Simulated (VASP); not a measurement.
Runs of VASP 6.6.1 on MgSe. The structure is cubic, space group F-43m (No. 216). The conventional cell has a = 5.938 Å, b = 5.938 Å, c = 5.938 Å, α = 90.00°, β = 90.00°, γ = 90.00°. Mg (site symmetry -43m) has 4 Se at 2.57 Å within 3.4 Å. Se (site symmetry -43m) has 4 Mg at 2.57 Å within 3.4 Å. 

| k mesh | gap on the mesh (eV) | pressure (GPa) |
| --- | --- | --- |
| 7 × 7 × 7 | 3.34 | 0.0 |
| 3 × 3 × 3 | (a) | (b) |
| 4 × 4 × 4 | 3.33 | 0.1 |
| 2 × 2 × 2 | 3.22 | 3.1 |

Alike in all rows: task single point; level r2SCAN; potentials or basis VASP PAW PBE potentials, release 64 (Mg, Se); no spin polarisation; cell as given; cutoff (eV) 660; smearing gaussian 0.01 eV.

Question: Estimate the missing entries.

Answer: (a) 3.32; (b) 0.5.

Caveats: some runs use coarse meshes; the PAW data sets were made with another functional, which shifts forces and pressure a little.

A k mesh can miss the band edges, and the runs leave out spin-orbit coupling on Se.

Timing: 4 timed runs behind this (r2SCAN single point; inputs of 2 atoms) took 87 s to 2.8 min of wall time each, on one MPI rank of Intel Xeon 8259CL. Launch command: `mpirun -np 1 vasp_std > vasp.out`. The hosts were shared, so the times are rough.
